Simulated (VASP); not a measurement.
Here is a VASP 6.6.1 calculation.

INCAR

```
  PREC = Accurate
  ENCUT = 400
  EDIFF = 1E-6
  ISMEAR = -1
  SIGMA = 0.15
  LREAL = False
  LASPH = True
  NELM = 120
  ALGO = Normal
  ISIF = 2
  LWAVE = False
  LCHARG = False
  GGA = PE
  NBANDS = 40
  GGA_COMPAT = False
  NELMDL = -8
```

The input KPOINTS:

```
Automatic mesh
0
Gamma
  3 3 1
```

File POSCAR:

```
Al
1.0
    5.7275650000      0.0000000000      0.0000000000
    0.0000000000      5.7275650000      0.0000000000
    0.0000000000      0.0000000000     18.0750000000
Al
17
Direct
    0.2499999564      0.2499999564      0.0553250346
    0.7500000436      0.2499999564      0.0553250346
    0.2499999564      0.7500000436      0.0553250346
    0.7500000436      0.7500000436      0.0553250346
    0.0012293182      0.0008862405      0.1674330844
    0.5010300189      0.0010974995      0.1674761272
    0.0012932197      0.5013605258      0.1673596127
    0.5008112523      0.5013020367      0.1674302075
    0.2548536769      0.2566952972      0.2852583679
    0.7549290143      0.2552419746      0.2814190871
    0.2560513936      0.7564427466      0.2904860858
    0.7562925955      0.7551648912      0.2852565422
   -0.0012186680      0.0155065896      0.3963805256
    0.2580550374     -0.2414252828      0.4914792254
   -0.0008490519      0.4995964254      0.3964744675
    0.5150591918      0.4992433958      0.3963874412
    0.5152275007      0.0156600580      0.3962513970
```

Potentials or basis: VASP PAW PBE potentials, release 64 (Al).

Launch:

```bash
$ cat potpaw_PBE.64/Al/POTCAR > POTCAR
$ mpirun -np 1 vasp_std > vasp.out
```

Question: What does it give for the band gap on the k mesh?

Answer: Zero (an odd number of electrons rules out a gap without spin polarisation).

Question: What does it give for the largest force?

Answer: 0.033 eV/Å.

Forces on the atoms (eV/Å):
```
Al   0.007  0.002 -0.024
Al   0.003  0.003  0.014
Al   0.000  0.000  0.033
Al   0.002  0.007 -0.024
Al  -0.002  0.005 -0.003
Al   0.003  0.003  0.002
Al  -0.002 -0.002 -0.007
Al   0.005 -0.002 -0.003
Al   0.003 -0.006  0.005
Al  -0.002 -0.002  0.002
Al   0.001  0.001  0.005
Al  -0.006  0.003  0.005
Al   0.001  0.000 -0.001
Al  -0.005 -0.006 -0.003
Al  -0.004 -0.004  0.000
Al   0.000  0.001 -0.001
Al  -0.003 -0.003 -0.001
```

Caveat: the k points lie up to 0.37 Å⁻¹ apart, too coarse for converged energies and pressures of a metal; there is no dipole correction, which matters where the two faces differ.

Run time: the PBE single point behind this (17 atoms in its input) needed 3 min (wall time) on one MPI rank of Intel Xeon (Emerald Rapids). The host was shared, so the time is rough.
